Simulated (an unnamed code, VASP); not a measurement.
Two plane-wave programs on Pd

File INCAR:

```
  PREC = Accurate
  ENCUT = 500
  EDIFF = 1E-7
  ISMEAR = -1
  SIGMA = 0.15
  LREAL = False
  LASPH = True
  NELM = 120
  ALGO = Normal
  ISIF = 3
  LWAVE = False
  LCHARG = False
  GGA = PE
  IBRION = 2
  NSW = 80
  EDIFFG = -0.001
  GGA_COMPAT = False
  NELMIN = 4
```

Contents of KPOINTS:

```
Automatic mesh
0
Gamma
  20 20 20
```

Contents of POSCAR:

```
Pd
1.0
    0.0000000000      1.9710715099      1.9710715099
    1.9710715099      0.0000000000      1.9710715099
    1.9710715099      1.9710715099      0.0000000000
Pd
1
Direct
    0.0000000000      0.0000000000      0.0000000000
```

Input for the unnamed code:

```yaml
crystal:
  lattice:
    - [0.0, 1.9710715099, 1.9710715099]
    - [1.9710715099, 0.0, 1.9710715099]
    - [1.9710715099, 1.9710715099, 0.0]
  atoms:
    - { symbol: Pd, position: [0.0, 0.0, 0.0] }
basis:
  ecutwfc: 420
kpoints:
  mp_grid: { grid: [20, 20, 20] }
hamiltonian:
  xc: pbe
scf:
  occupations: { method: fermi_dirac, width: 0.15 }
output:
  forces: true
  stress: true
  eigenvalues: true
relax:
  adjacent_minimum: "off"
  f_tol: 0.001
  max_steps: 60
  cell: { stress_tol: 0.01 }
```

Alike in both runs: task relaxation of cell and atoms; functional PBE; k mesh 20 × 20 × 20; occupations fermi-dirac, width 0.15 eV; no spin polarisation.

```csv
,VASP,unnamed code
version,VASP 6.6.1,unnamed code
potentials or method,"VASP PAW PBE potentials, release 64 (Pd)","scalar-relativistic, plane waves, PAW"
plane-wave cutoff (eV),500,420
valence electrons in the cell,10,18
```

|  | VASP | unnamed code | unnamed code less VASP |
| --- | --- | --- | --- |
| gap on the k mesh at the Fermi level, each at its own relaxed structure (eV) | none | none | - |
| relaxed volume (Å³/atom) | 15.36 | 15.39 | +0.024 |
| relaxed length of the cell vector where the two differ most in proportion (Å) | 2.790 | 2.792 | +0.0014 |

A gap of «none» marks a metal or a gap that the smearing closes. VASP's potentials hold 10 valence electrons a cell and the unnamed code's 18, so a difference there can come from the potentials and not from the codes.

Time and hardware:

- unnamed code: 6 s of wall time on 1 thread of an Intel Xeon 6975P-C (Granite Rapids), started by `dft run input.yaml --threads 1 --pin off --max-ram 3072MiB --backend cpu --events-out ev --progress --plain --runs-dir out`.

Each run was timed once on a host shared with other jobs, which can slow it. The unnamed code's time covers its whole relaxation, of 4 steps. The unnamed code was a development build.
